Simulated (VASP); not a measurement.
# MnS: single point with PBE

Crystal: MnS.

```
Mn S
1.0
     0.00000    2.31429    2.31429
     2.31429    0.00000    2.31429
     2.31429    2.31429    0.00000
Mn S
1 1
Direct
  0.00000 0.00000 0.00000
  0.50000 0.50000 0.50000
```

This cell differs from its parent crystal: volume scaled by 0.960.

```
Program             : VASP 6.6.1
Task                : single point
Functional          : PBE
Potentials or basis : VASP PAW PBE potentials, release 64 (Mn_pv, S)
Cutoff              : 520 eV
k mesh              : 12 × 12 × 12
Occupations         : gaussian, width 0.05 eV
Spin                : no spin polarisation
```

```
Pressure : 7.1 GPa
```

Levels at points of the mesh, in eV from the Fermi level:
```
           k point  band 5  band 6  band 7  band 8  band 9  band 10  band 11  band 12  band 13  band 14
(0.00, 0.00, 0.00)   -1.82   -1.82   -1.82   -1.75   -1.75    -1.75    -1.64    -1.64     5.97    10.61
(0.50, 0.00, 0.00)   -8.80   -5.20   -5.20   -0.35   -0.35     0.17     3.57     3.57     3.70     6.56
(0.50, 0.50, 0.00)   -7.54   -4.06   -4.06   -3.34   -1.00    -0.01    -0.01     0.73     3.19     7.60
```

It took 22 s on 1 thread of Intel(R) Xeon(R) Platinum 8259CL CPU @ 2.50GHz (Skylake/Cascade Lake), with other jobs on the host, peak memory 0.15 GiB.

Caveat: the run has no spin polarisation; semilocal functionals often make such compounds metallic where correlation or magnetic order opens a gap, which also shifts bond lengths. Spin polarisation is off, so any magnetic state and its effect on volume and gap are missing.
